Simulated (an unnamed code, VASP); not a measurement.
# CdP3 in VASP and in the unnamed code

```
CELL_PARAMETERS angstrom
7.11599 0.00000 0.00000
-3.55800 6.16263 0.00000
0.00000 0.00000 5.15123
ATOMIC_POSITIONS crystal
Cd 0.33333 0.66667 0.25000
Cd 0.66667 0.33333 0.75000
P 0.89708 0.79415 0.25000
P 0.10292 0.89708 0.75000
P 0.20585 0.10292 0.25000
P 0.10292 0.20585 0.75000
P 0.89708 0.10292 0.25000
P 0.79415 0.89708 0.75000
```

Alike in both runs: functional PBE; k mesh 6 × 6 × 8; occupations gaussian, width 0.1 eV; no spin polarisation.

The unnamed code relaxed the structure, and its values are those at the end. VASP's run is a single point on that final structure, the one shown.

```csv
,VASP,unnamed code
version,VASP 6.6.1,unnamed code
potentials or method,"VASP PAW PBE potentials, release 64 (Cd, P)","scalar-relativistic, plane waves, PAW"
plane-wave cutoff (eV),520,420
valence electrons in the cell,54,70
```

|  | VASP | unnamed code | unnamed code less VASP |
| --- | --- | --- | --- |
| gap on the k mesh at the Fermi level (eV) | none | none | - |
| pressure (GPa) | -0.2 | 0.0 | +0.17 |
| rms of the force components (eV/Å) | 0.051 | 0.000 | -0.0508 |

A gap of «none» marks a metal or a gap that the smearing closes. The functional is the same, so the differences come from potentials, cutoffs and numerics. VASP's potentials hold 54 valence electrons a cell and the unnamed code's 70, so a difference there can come from the potentials and not from the codes.

How long it took:

|  | VASP | unnamed code |
| --- | --- | --- |
| wall time | not given | 230 s |
| run on | 1 core | 1 thread |
| processor | virtual AMD Turin | Arm Neoverse V1 |
| launch command | `mpirun -np 1 vasp_std > vasp.out` | `dft run input.yaml --threads 1 --pin off --max-ram 2560MiB --backend cpu --events-out ev --progress --plain --runs-dir out` |

Each time is that of a single run on a shared host, so it is rough. The unnamed code's time covers its whole relaxation, of 11 steps. The unnamed code was a development build. These times show the scale of the cost.
